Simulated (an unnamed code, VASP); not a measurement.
## MgAs3 in VASP and in the unnamed code

```
CELL_PARAMETERS angstrom
4.27292 0.00000 0.00000
0.00000 4.27292 0.00000
0.00000 0.00000 4.27292
ATOMIC_POSITIONS crystal
Mg 0.00000 0.00000 0.00000
As 0.00000 0.50000 0.50000
As 0.50000 0.00000 0.50000
As 0.50000 0.50000 0.00000
```

Alike in both runs: functional PBE; k mesh 12 × 12 × 12; occupations gaussian, width 0.1 eV; no spin polarisation.

The unnamed code relaxed the structure, and its values are those at the end. VASP's run is a single point on that final structure, the one shown.

|  | VASP | unnamed code |
| --- | --- | --- |
| version | VASP 6.6.1 | unnamed code |
| potentials or method | VASP PAW PBE potentials, release 64 (Mg, As) | scalar-relativistic, plane waves, PAW |
| plane-wave cutoff (eV) | 520 | 420 |
| valence electrons in the cell | 17 | 55 |

|  | VASP | unnamed code | unnamed code less VASP |
| --- | --- | --- | --- |
| gap on the k mesh at the Fermi level (eV) | none | none | - |
| pressure (GPa) | 0.0 | 0.0 | +0.01 |

A gap of «none» marks a metal or a gap that the smearing closes. The functional is the same, so the differences come from potentials, cutoffs and numerics. VASP's potentials hold 17 valence electrons a cell and the unnamed code's 55, so a difference there can come from the potentials and not from the codes.

Time and hardware:

- unnamed code: 54 s of wall time on 1 thread of an Arm Neoverse V1, started by `dft run input.yaml --threads 1 --pin off --max-ram 2560MiB --backend cpu --events-out ev --progress --plain --runs-dir out`.

Each time is that of a single run on a shared host, so it is rough. The unnamed code's time covers its whole relaxation, of 4 steps. The unnamed code was a development build. These times show the scale of the cost.
